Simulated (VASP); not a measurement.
Input of a VASP 6.6.1 run:

File POSCAR:

```
ZnS
1.0
    3.8083864859      0.0000000000      0.0000000000
   -1.9041932429      3.2981594442      0.0000000000
    0.0000000000      0.0000000000     24.8909590100
Zn S
8 8
Direct
    0.3333333300      0.6666666700      0.7499129200
    0.3333333300      0.6666666700      0.1247858200
    0.0000000000      0.0000000000      0.0000428700
    0.6666666700      0.3333333300      0.8753247300
    0.6666666700      0.3333333300      0.2499129200
    0.3333333300      0.6666666700      0.3753247300
    0.0000000000      0.0000000000      0.5000428700
    0.6666666700      0.3333333300      0.6247858200
    0.0000000000      0.0000000000      0.5937127400
    0.6666666700      0.3333333300      0.9689881200
    0.3333333300      0.6666666700      0.2185024700
    0.6666666700      0.3333333300      0.3439283300
    0.3333333300      0.6666666700      0.8439283300
    0.3333333300      0.6666666700      0.4689881200
    0.6666666700      0.3333333300      0.7185024700
    0.0000000000      0.0000000000      0.0937127400
```

File INCAR.step1:

```
SYSTEM = ZnS
ALGO = Normal
EDIFF = 1E-4
ENCUT = 600
GGA = PE
ISMEAR = 0
KPAR = 4
LASPH = .True.
LCHARG = .False.
LREAL = Auto
LWAVE = .True.
NELM = 80
PREC = Accurate
SIGMA = 0.02
```

INCAR.step2

```
SYSTEM = ZnS
ALGO = Normal
EDIFF = 1E-6
EDIFFG = -0.01
ENCUT = 600
IBRION = 2
ISIF = 3
ISMEAR = 0
ISTART = 1
KPAR = 4
LASPH = .True.
LCHARG = .False.
LMIXTAU = .True.
LREAL = Auto
LWAVE = .False.
METAGGA = R2SCAN
NELM = 80
NSW = 100
PREC = Accurate
SIGMA = 0.02
```

The input KPOINTS:

```
k-points
0
Gamma
  6 6 1
  0 0 0
```

Potentials or basis: VASP PAW PBE potentials, release 64 (Zn, S).

The run is started by

```console
$ cat potpaw_PBE.64/Zn/POTCAR potpaw_PBE.64/S/POTCAR > POTCAR
$ cp INCAR.step1 INCAR
$ mpirun -np 4 vasp_std > vasp.out
$ cp INCAR.step2 INCAR
$ mpirun -np 4 vasp_std > vasp.out
```

Question: What does it give for the space group after relaxing (to 0.1 Å)?

Answer: P6_3mc (No. 186).

Question: Estimate the band gap on the k mesh.

Answer: 2.73 eV.

Question: What does it give for the relaxed cell?

Answer: a = 3.810 Å, b = 3.810 Å, c = 24.914 Å, α = 90.00°, β = 90.00°, γ = 120.00°.

Question: What does it give for the relaxed volume?

Answer: 19.57 Å³/atom.

Step by step:
```tsv
step	energy change (eV)	largest force (eV/Å)	pressure (GPa)	volume (Å³)
1	0.0000	0.0203	0.13	312.65
2	0.0001	0.0160	-0.06	313.35
3	0.0000	0.0169	0.00	313.22
4	0.0000	0.0159	-0.06	313.27
5	0.0000	0.0172	-0.01	313.24
6	0.0000	0.0165	-0.03	313.25
7	-0.0001	0.0113	-0.02	313.24
8	-0.0002	0.0077	0.00	313.19
```

Caveat: the PAW data sets were made with another functional, which shifts forces and pressure a little.

Time and hardware: the r2SCAN cell relaxation behind this (16 atoms in its input) needed 40 min on 4 MPI ranks of virtual AMD Turin. The host was shared with other jobs.
